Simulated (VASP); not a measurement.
Here is a VASP 6.6.1 calculation.

File INCAR:

```
  PREC = Accurate
  ENCUT = 400
  EDIFF = 1E-6
  ISMEAR = 0
  SIGMA = 0.04
  LREAL = F
  LASPH = T
  NELM = 120
  ALGO = Normal
  ISIF = 2
  LWAVE = F
  LCHARG = F
  LDIPOL = T
  IDIPOL = 3
  DIPOL = 0.5 0.5 0.381
  GGA = PS
  IVDW = 12
  NBANDS = 18
  GGA_COMPAT = F
  NELMDL = -8
```

KPOINTS

```
regular mesh
0
Gamma
  12 12 1
```

POSCAR

```
TaS2
1.0
    3.2249216619      0.0000000000      0.0000000000
   -1.6124608309      2.7928640844      0.0000000000
    0.0000000000      0.0000000000     24.5200000000
S Ta
2 1
Direct
    0.6666666667      0.3333333333      0.3164883717
    0.6666666667      0.3333333333      0.4451907439
    0.3333333333      0.6666666667      0.3809833021
```

Potentials or basis: VASP PAW PBE potentials, release 64 (S, Ta_pv).

Run with:

```console
$ cat potpaw_PBE.64/S/POTCAR potpaw_PBE.64/Ta_pv/POTCAR > POTCAR
$ mpirun -np 1 vasp_std > vasp.out
```

Estimate the dispersion energy per atom.

-0.246 eV.

Estimate the largest force.

0.091 eV/Å.

Forces on the atoms (eV/Å):
```
S    0.000  0.000  0.011
S    0.000  0.000  0.080
Ta   0.000  0.000 -0.091
```

Caveat: the PAW data sets were made with another functional, which shifts forces and pressure a little; an odd number of electrons without spin polarisation forces a metal; a magnetic or distorted state may lie lower.

Time and hardware: the PBEsol+D3(BJ) single point behind this (3 atoms in its input) took 2.7 min of wall time on one MPI rank of Intel Xeon (Emerald Rapids). The host was shared with other jobs, which can slow a run.
